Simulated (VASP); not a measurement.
Runs of VASP 6.6.1 on Cs. The structure is that of space group Fm-3m (No. 225), or close to it. The cells are those of the table. This isn't the form of Cs at room conditions, which is bcc.

```tsv
cell	k mesh	gap on the mesh (eV)	pressure (GPa)
a = 4.036 Å, angles 60.0°, 1 atom	12 × 12 × 12	none	4.0
a = 4.213 Å, angles 60.0°, 1 atom	12 × 12 × 12	none	(b)
a = 5.148 Å, angles 60.0°, 1 atom	12 × 12 × 12	none	(a)
a = 4.411 Å, angles 60.0°, 1 atom	12 × 12 × 12	none	2.0
a = 5.584 Å, angles 60.0°, 1 atom	4 × 4 × 4	none	-0.4
```

Alike in all rows: task single point; level LDA; potentials or basis VASP PAW LDA potentials, release 64 (Cs_sv); no spin polarisation; cutoff (eV) 500; smearing gaussian 0.1 eV.

Question: Estimate the missing entries.

Answer: (a) 0.0; (b) 3.0.

Caveats: spin-orbit coupling is left out, which moves the levels of the heavy elements; the cell stands under pressure (at least some runs).

A k mesh can miss the band edges, and the runs leave out spin-orbit coupling on Cs.

A gap of «none» marks levels without a gap at the run's occupations.

Cost: 5 timed runs behind this (LDA single point) took 4.7 to 30 s of wall time each (median 13 s), on one MPI rank of Intel Xeon 8481C. Launch command: `mpirun -np 1 vasp_std > vasp.out`. The hosts were shared with other jobs, which can slow a run.
